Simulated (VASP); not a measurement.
Bi2Pd, 3 atoms in the cell. The structure is tetragonal, space group I4/mmm (No. 139). Conventional cell: a = 3.362 Å, b = 3.362 Å, c = 13.113 Å, α = 90.00°, β = 90.00°, γ = 90.00°. Within 3.9 Å of Bi (site symmetry 4mm) lie 4 Pd at 2.98 Å and 9 Bi at 3.36 to 3.80 Å. Within 3.9 Å of Pd (site symmetry 4/mmm) lie 8 Bi at 2.98 Å and 4 Pd at 3.36 Å.  This cell differs from its parent crystal: zz strain of +1 %.

| Property | Result |
| --- | --- |
| Program | VASP 6.6.1 |
| Task | electric field gradients |
| Functional | PBEsol |
| Potentials or basis | VASP PAW PBE potentials, release 64 (Bi_d, Pd) |
| Cutoff | 520 eV |
| k mesh | 15 × 15 × 15 |
| Occupations | fermi-dirac, width 0.08 eV |
| Spin | no spin polarisation |
| Dipole correction | no |
| Further INCAR settings | ALGO = Normal; EDIFF = 1e-08; NBANDS = 27 |

Potentials or basis: VASP PAW PBE potentials, release 64 (Bi_d, Pd).

Run with:

```console
$ cat potpaw_PBE.64/Bi_d/POTCAR potpaw_PBE.64/Pd/POTCAR > POTCAR
$ mpirun -np 1 vasp_std > vasp.out
```

Hardware: 1 thread of Intel(R) Xeon(R) Platinum 8259CL CPU @ 2.50GHz (Skylake/Cascade Lake), with other jobs on the host.

Problem. How long does it take, and how much memory?

Solution. Wall time 30 min on 1 thread of Intel(R) Xeon(R) Platinum 8259CL CPU @ 2.50GHz (Skylake/Cascade Lake) (shared host), peak memory 0.76 GiB. Counts: scf iterations 16, k points 288.
